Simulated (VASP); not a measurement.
Ge: single point with PBEsol

The system is Ge, a slab with vacuum.

```
Ge
1.0
     4.01337    0.00000    0.00000
    -2.00668    3.47568    0.00000
     0.00000    0.00000   24.37303
Ge
6
Direct
  0.33333 0.66667 0.34875
  0.00000 0.00000 0.38236
  0.00000 0.00000 0.48319
  0.66667 0.33333 0.51675
  0.66667 0.33333 0.62059
  0.33333 0.66667 0.65236
```

```json
{"Program": "VASP 6.6.1", "Task": "single point", "Functional": "PBEsol", "Potentials or basis": "VASP PAW PBE potentials, release 64 (Ge_d)", "Cutoff": "520 eV", "k mesh": "9 × 9 × 1", "Occupations": "gaussian, width 0.1 eV", "Spin": "no spin polarisation", "Dipole correction": "yes", "Further INCAR settings": "ALGO = Normal; EDIFF = 1e-07; NBANDS = 51"}
```

* Largest force: 0.483 eV/Å
* Band gap on the k mesh: zero (bands 42 and 43 overlap by 0.12 eV)

Forces on the atoms (eV/Å):
```
Ge   0.000  0.000  0.093
Ge   0.000  0.000 -0.483
Ge   0.000  0.000  0.389
Ge   0.000  0.000 -0.002
Ge   0.000  0.000  0.003
Ge   0.000  0.000  0.001
```

Levels at points of the mesh, in eV from the Fermi level:
```csv
k point,band 40,band 41,band 42,band 43,band 44,band 45
"(0.00, 0.00, 0.00)",-0.32,0.16,0.16,0.57,0.88,1.31
```

Run time: 3.9 min on 1 thread of Intel(R) Xeon(R) 6975P-C (Granite Rapids), with other jobs on the host, peak memory 0.46 GiB.

Caveat: the PAW data sets were made with another functional, which shifts forces and pressure a little.
